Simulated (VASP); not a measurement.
Set up this calculation in VASP 6.6.1, as the native input.

| Quantity | Value |
| --- | --- |
| Task | single point |
| Functional | revPBE |
| Potentials or basis | VASP PAW PBE potentials, release 64 (Rh_pv) |
| Cutoff | 520 eV |
| k mesh | 23 × 23 × 23 |
| Occupations | fermi-dirac, width 0.05 eV |
| Spin | collinear spin, ferromagnetic start |
| Starting moments | [1.0] μB |
| Dipole correction | no |
| Further INCAR settings | ALGO = Normal; EDIFF = 1e-07; NBANDS = 18 |

The structure of Rh lies in POSCAR:

```
Rh
1.0
    0.0000000000      1.9735882104      1.9735882104
    1.9735882104      0.0000000000      1.9735882104
    1.9735882104      1.9735882104      0.0000000000
Rh
1
Direct
    0.0000000000      0.0000000000      0.0000000000
```

These files were run (other wordings do the same):

INCAR

```
PREC = Accurate
ENCUT = 520
EDIFF = 1E-7
ISMEAR = -1
SIGMA = 0.05
LREAL = F
LASPH = T
NELM = 150
ALGO = Normal
ISIF = 2
LWAVE = F
LCHARG = F
ISPIN = 2
MAGMOM = 1
LORBIT = 11
LMAXMIX = 4
GGA = RE
NBANDS = 18
```

KPOINTS

```
Automatic mesh
0
Gamma
  23 23 23
```

Potentials or basis: VASP PAW PBE potentials, release 64 (Rh_pv).

Launch:

```bash
$ cat potpaw_PBE.64/Rh_pv/POTCAR > POTCAR
$ mpirun -np 1 vasp_std > vasp.out
```

It gave:

The pressure is -15.2 GPa and the net moment is 0.00 μB per cell. The valence electrons inside the program's atomic spheres are Rh 13.61.

Caveat: the cell stands under tension; the PAW data sets were made with another functional, which shifts forces and pressure a little.

It took 80 s on 1 thread of Intel(R) Xeon(R) Platinum 8559C (Emerald Rapids), with other jobs on the host, peak memory 0.26 GiB.
